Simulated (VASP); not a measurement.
# K2NbHgF6 (Fm-3m) in VASP: single point with PBE

Aim: the single point of K2NbHgF6 with PBE.

All numbers are computed with VASP 6.6.1; they aren't measurements. Logs are shortened: lines on timing, memory, paths and dates and some standing lists are left out, and cuts for length are marked.

**1. The cell of the first run**

It takes space group Fm-3m (No. 225, cubic). The conventional cell has a = 10.050 Å, b = 10.050 Å, c = 10.050 Å, α = 90.00°, β = 90.00°, γ = 90.00°. Within 4.7 Å of K (site symmetry -43m) lie 12 F at 3.59 Å and 4 Nb at 4.35 Å and 4 Hg at 4.35 Å. Within 2.6 Å of Nb (site symmetry m-3m) lie 6 F at 1.97 Å. Hg (site symmetry m-3m) has 6 F at 3.06 Å within 4.0 Å. F (site symmetry 4mm) has 1 Nb at 1.97 Å within 2.6 Å.

**2. Single point, PBE, collinear spin (strained)**

INCAR

```
SYSTEM = K2NbHgF6
PREC     = Accurate       ! precision mode
ENCUT    = 520            ! plane-wave cutoff, eV
EDIFF    = 1E-6           ! SCF threshold, eV
ISMEAR   = 0              ! smearing method
SIGMA    = 0.1            ! smearing width, eV
LREAL    = .FALSE.        ! projectors in reciprocal space
LASPH    = .TRUE.         ! aspherical terms in the spheres
NELM     = 150            ! most SCF steps
ALGO     = Normal         ! electronic algorithm
ISIF     = 2              ! what is computed and relaxed
LWAVE    = .FALSE.        ! write WAVECAR
LCHARG   = .FALSE.        ! write CHGCAR
ISPIN    = 2              ! spin polarisation
MAGMOM   = 0 0 1 0 0 0 0 0 0 0 ! initial moments
LORBIT   = 11             ! projections on sites
LMAXMIX  = 4              ! l up to which the mixer works
GGA      = PE             ! functional
NBANDS   = 58             ! bands
```

KPOINTS

```
Automatic mesh
0
G
  6 6 6
  0 0 0
```

POSCAR

```
K2NbHgF6
1.0
    0.0000000000      5.0248357348      5.0248357348
    5.0248357348      0.0000000000      5.0248357348
    5.0248357348      5.0248357348      0.0000000000
K Nb Hg F
2 1 1 6
Direct
    0.2500000000      0.2500000000      0.2500000000
    0.7500000000      0.7500000000      0.7500000000
    0.0000000000      0.0000000000      0.0000000000
    0.5000000000      0.5000000000      0.5000000000
    0.1958108075      0.1958108075      0.8041891925
    0.1958108075      0.8041891925      0.8041891925
    0.8041891925      0.8041891925      0.1958108075
    0.1958108075      0.8041891925      0.1958108075
    0.8041891925      0.1958108075      0.8041891925
    0.8041891925      0.1958108075      0.1958108075
```

Potentials or basis: VASP PAW PBE potentials, release 64 (K_sv, Nb_sv, Hg, F).

Run with:

```sh
$ cat potpaw_PBE.64/K_sv/POTCAR potpaw_PBE.64/Nb_sv/POTCAR potpaw_PBE.64/Hg/POTCAR potpaw_PBE.64/F/POTCAR > POTCAR
$ mpirun -np 1 vasp_std > vasp.out
```

OUTCAR:

```text
SYSTEM = K2NbHgF6
   PREC = Accurate
   ENCUT = 520
   EDIFF = 1E-6
   ISMEAR = 0
   LREAL = .FALSE.
   LASPH = .TRUE.
   NELM = 150
   ISIF = 2
   ISPIN = 2
   LORBIT = 11
   GGA = PE

 ion  position               nearest neighbor table
   1  0.250  0.250  0.250-
   2  0.750  0.750  0.750-
   3  0.000  0.000  0.000-   5 1.97   6 1.97   7 1.97   8 1.97   9 1.97  10 1.97
   4  0.500  0.500  0.500-
   5  0.196  0.196  0.804-   3 1.97
   6  0.196  0.804  0.804-   3 1.97
   7  0.804  0.804  0.196-   3 1.97
   8  0.196  0.804  0.196-   3 1.97
   9  0.804  0.196  0.804-   3 1.97
  10  0.804  0.196  0.196-   3 1.97

  LATTYP: Found a face centered cubic cell.
 ALAT       =    10.0496714696

  Lattice vectors:

 A1 = (   0.0000000000,   5.0248357348,   5.0248357348)
 A2 = (   5.0248357348,   0.0000000000,   5.0248357348)
 A3 = (   5.0248357348,   5.0248357348,   0.0000000000)

Analysis of symmetry for initial positions (statically):
=====================================================================
 Subroutine PRICEL returns:
 Original cell was already a primitive cell.

 Routine SETGRP: Setting up the symmetry group for a
 face centered cubic supercell.

 Subroutine GETGRP returns: Found 48 space group operations
 (whereof 48 operations were pure point group operations)
 out of a pool of 48 trial point group operations.

The static configuration has the point symmetry O_h .

Analysis of symmetry for dynamics (positions and initial velocities):
=====================================================================
 Subroutine PRICEL returns:
 Original cell was already a primitive cell.

 Routine SETGRP: Setting up the symmetry group for a
 face centered cubic supercell.

 Subroutine GETGRP returns: Found 48 space group operations
 (whereof 48 operations were pure point group operations)
 out of a pool of 48 trial point group operations.

The dynamic configuration has the point symmetry O_h .

Analysis of structural, dynamic, and magnetic symmetry:
=====================================================================
 Subroutine PRICEL returns:
 Original cell was already a primitive cell.

 Routine SETGRP: Setting up the symmetry group for a
 face centered cubic supercell.

 Subroutine GETGRP returns: Found 48 space group operations
 (whereof 48 operations were pure point group operations)
 out of a pool of 48 trial point group operations.

The overall configuration has the point symmetry O_h .

 Subroutine INISYM returns: Found 48 space group operations
 (whereof 48 operations are pure point group operations),
 and found     1 'primitive' translations

----------------------------------------------------------------------------------------

                                     Primitive cell

  volume of cell :     253.7439

  direct lattice vectors                    reciprocal lattice vectors
     0.000000000  5.024835735  5.024835735    -0.099505740  0.099505740  0.099505740
     5.024835735  0.000000000  5.024835735     0.099505740 -0.099505740  0.099505740
     5.024835735  5.024835735  0.000000000     0.099505740  0.099505740 -0.099505740

  length of vectors
     7.106190845  7.106190845  7.106190845     0.172348998  0.172348998  0.172348998

  position of ions in fractional coordinates (direct lattice)
     0.250000000  0.250000000  0.250000000
     0.750000000  0.750000000  0.750000000
     0.000000000  0.000000000  0.000000000
     0.500000000  0.500000000  0.500000000
     0.195810808  0.195810808  0.804189192
     0.195810808  0.804189192  0.804189192
     0.804189192  0.804189192  0.195810808
     0.195810808  0.804189192  0.195810808
     0.804189192  0.195810808  0.804189192
     0.804189192  0.195810808  0.195810808

  ion indices of the primitive-cell ions
   primitive index   ion index
                 1           1
                 2           2
                 3           3
                 4           4
                 5           5
                 6           6
                 7           7
[... 54 lines left out ...]
   NGX,Y,Z   is equivalent  to a cutoff of  12.63, 12.63, 12.63 a.u.
   NGXF,Y,Z  is equivalent  to a cutoff of  25.27, 25.27, 25.27 a.u.
 SYSTEM =  K2NbHgF6
   PREC   = accura    normal or accurate (medium, high low for compatibility)
   ISTART =      0    job   : 0-new  1-cont  2-samecut
   ICHARG =      2    charge: 1-file 2-atom 10-const
   ISPIN  =      2    spin polarized calculation?
   LNONCOLLINEAR =      F non collinear calculations
   LSORBIT =      F    spin-orbit coupling
   LASPH  =      T    aspherical Exc in radial PAW
   ENCUT  =  520.0 eV  38.22 Ry    6.18 a.u.  13.21 13.21 13.21*2*pi/ulx,y,z
   NELM   =    150;   NELMIN=  2; NELMDL= -5     # of ELM steps
   EDIFF  = 0.1E-05   stopping-criterion for ELM
   LREAL  =      F    real-space projection
   EDIFFG = 0.1E-04   stopping-criterion for IOM
   NSW    =      0    number of steps for IOM
   IBRION =     -1    ionic relax: 0-MD 1-quasi-New 2-CG
   NFREE  =      0    steps in history (QN), initial steepest desc. (CG)
   ISIF   =      2    stress and relaxation
   ISYM   =      2    0-nonsym 1-usesym 2-fastsym
   POTIM  = 0.5000    time-step for ionic-motion
   TEBEG  =    0.0;   TEEND  =   0.0 temperature during run
   PSTRESS=    0.0 pullay stress
   NELECT =      85.0000    total number of electrons
   NUPDOWN=      -1.0000    fix difference up-down
   EMIN   =  10.00;   EMAX   =-10.00  energy-range for DOS
   EFERMI =   0.00;   METHOD = LEGACY
   ISMEAR =     0;   SIGMA  =   0.10  broadening in eV -4-tet -1-fermi 0-gaus
   EFERMI_NEDOS =   21; number of points for ismear=-14 and -15
   IALGO  =     38    algorithm
   IMIX   =      4    mixing-type and parameters
     AMIX     =   0.40;   BMIX     =  1.00
     AMIX_MAG =   1.60;   BMIX_MAG =  1.00
  volume/ion in A,a.u.               =      25.37       171.23
  Fermi-wavevector in a.u.,A,eV,Ry     =   1.136971  2.148563 17.588283  1.292702
  Thomas-Fermi vector in A             =   2.273676
   LORBIT       =     11    0 simple, 1 ext, 2 COOP (PROOUT), +10 PAW based schemes
   GGA     = PE    functional components
   LHFCALC =     F    Hartree Fock is set to
   AEXX    =    0.0000 exact exchange contribution
   IVDW    =     0    specifies the selected vdW correction
   LEPSILON=     F    determine dielectric tensor
   LRPA    =     F    only Hartree local field effects (RPA)
 spin polarized calculation
 Gauss-broadening in eV      SIGMA  =   0.10
  energy-cutoff  :      520.00
  volume of cell :      253.74
 maximum number of plane-waves:      6863
 NGX is ok and might be reduce to    54

 number of electron      85.0000033 magnetization       0.9995921

 Free energy of the ion-electron system (eV)
  ---------------------------------------------------
  ext. energy  EPLUGINS =         0.00000000
  ---------------------------------------------------
  free energy    TOTEN  =       -48.64616638 eV

  energy without entropy =      -48.57429154  energy(sigma->0) =      -48.61022896

 E-fermi :   2.0666     XC(G=0):  -7.2032

 val. band max:        2.0494976415   @ k =  -0.3333   0.1667   0.0000
 cond. band min:       2.0737536132   @ k =   0.3333   0.1667   0.0000
 fundamental gap:      0.0242559717
 Fermi energy:         2.0665744395

 spin component 1

 k-point     1 :       0.0000    0.0000    0.0000
  band No.  band energies     occupation
      1     -55.9145      1.00000
      2     -32.3020      1.00000
      3     -32.3020      1.00000
      4     -32.3020      1.00000
      5     -31.0610      1.00000
      6     -31.0597      1.00000
[... 901 lines left out ...]
     53       6.2062      0.00000
     54       6.2840      0.00000
 Fermi energy:         2.0665744395

 spin component 2

 k-point     1 :       0.0000    0.0000    0.0000
  band No.  band energies     occupation
      1     -55.3266      1.00000
      2     -31.6735      1.00000
      3     -31.6735      1.00000
      4     -31.6735      1.00000
      5     -31.0594      1.00000
      6     -31.0581      1.00000
[... 901 lines left out ...]
     53       6.2854      0.00000
     54       6.3129      0.00000
 [bands above 54 left out]

------------------------ aborting loop because EDIFF is reached ----------------------------------------

  FORCE on cell =-STRESS in cart. coord.  units (eV):
  Direction    XX          YY          ZZ          XY          YZ          ZX
  --------------------------------------------------------------------------------------
  -------------------------------------------------------------------------------------
  Total        0.9488955      0.9488955      0.9488955     -0.0000000     -0.0000000     -0.0000000
  in kB        5.9914695      5.9914695      5.9914695     -0.0000000     -0.0000000     -0.0000000
  external PRESSURE =       5.9914695 kB  Pullay stress =       0.0000000 kB

 VOLUME and BASIS-vectors are now :
 -----------------------------------------------------------------------------
  energy-cutoff  :      520.00
  volume of cell :      253.74
      direct lattice vectors                 reciprocal lattice vectors
     0.000000000  5.024835735  5.024835735    -0.099505740  0.099505740  0.099505740
     5.024835735  0.000000000  5.024835735     0.099505740 -0.099505740  0.099505740
     5.024835735  5.024835735  0.000000000     0.099505740  0.099505740 -0.099505740

 POSITION                                       TOTAL-FORCE (eV/Angst)
 -----------------------------------------------------------------------------------
      2.51242      2.51242      2.51242         0.000000      0.000000     -0.000000
      7.53725      7.53725      7.53725         0.000000     -0.000000      0.000000
      0.00000      0.00000      0.00000         0.000000      0.000000     -0.000000
      5.02484      5.02484      5.02484         0.000000      0.000000     -0.000000
      5.02484      5.02484      1.96783         0.000000      0.000000      0.626428
      8.08184      5.02484      5.02484        -0.626428      0.000000     -0.000000
      5.02484      5.02484      8.08184         0.000000      0.000000     -0.626428
      5.02484      1.96783      5.02484         0.000000      0.626428     -0.000000
      5.02484      8.08184      5.02484         0.000000     -0.626428     -0.000000
      1.96783      5.02484      5.02484         0.626428      0.000000     -0.000000
 -----------------------------------------------------------------------------------
    total drift:                                0.000000      0.000000      0.000000

  FREE ENERGIE OF THE ION-ELECTRON SYSTEM (eV)
  ---------------------------------------------------
  free  energy   TOTEN  =       -48.6461663845 eV

  energy  without entropy=      -48.5742915438  energy(sigma->0) =      -48.61022896

 total charge

# of ion       s       p       d       tot
------------------------------------------
    1        1.946   5.568   0.003   7.518
    2        1.946   5.568   0.003   7.518
    3        2.171   6.103   2.146  10.421
    4        1.055   0.021   9.375  10.451
    5        1.741   4.347   0.000   6.088
    6        1.741   4.347   0.000   6.088
    7        1.741   4.347   0.000   6.088
    8        1.741   4.347   0.000   6.088
    9        1.741   4.347   0.000   6.088
   10        1.741   4.347   0.000   6.088
--------------------------------------------------
tot         17.566  43.344  11.528  72.439

 magnetization (x)

# of ion       s       p       d       tot
------------------------------------------
    1        0.001   0.000   0.000   0.001
    2        0.001   0.000   0.000   0.001
    3        0.005   0.006   0.764   0.775
    4       -0.000   0.002  -0.000   0.002
    5        0.000   0.009   0.000   0.009
    6        0.000   0.009   0.000   0.009
    7        0.000   0.009   0.000   0.009
    8        0.000   0.009   0.000   0.009
    9        0.000   0.009   0.000   0.009
   10        0.000   0.009   0.000   0.009
--------------------------------------------------
tot          0.007   0.065   0.764   0.836
```

Run time: 16 min. Hardware: 1 thread of Intel Xeon (Emerald Rapids), shared host; peak memory 0.74 GiB.

Results:

```yaml
Free_energy: -48.6462 eV
Pressure: 0.6 GPa
Largest_force: 0.626 eV/Å
Band_gap_on_the_k_mesh: zero (filled and empty bands overlap)
Net_moment: 1.00 μB per cell
Site_moments: K +0.00; Nb +0.78; Hg +0.00; F +0.01 μB
Valence_electrons_inside_the_program's_atomic_spheres: K 7.52; Nb 10.42; Hg 10.45; F 6.09
```

Forces on the atoms (eV/Å):
```
K    0.000  0.000  0.000
K    0.000  0.000  0.000
Nb   0.000  0.000  0.000
Hg   0.000  0.000  0.000
F    0.000  0.000  0.626
F   -0.626  0.000  0.000
F    0.000  0.000 -0.626
F    0.000  0.626  0.000
F    0.000 -0.626  0.000
F    0.626  0.000  0.000
```

Caveat: the cell differs from its parent crystal (strained); spin-orbit coupling is left out, which moves the levels of the heavy elements.

The gap in the log of VASP goes by the Fermi energy; the results here count the filled bands.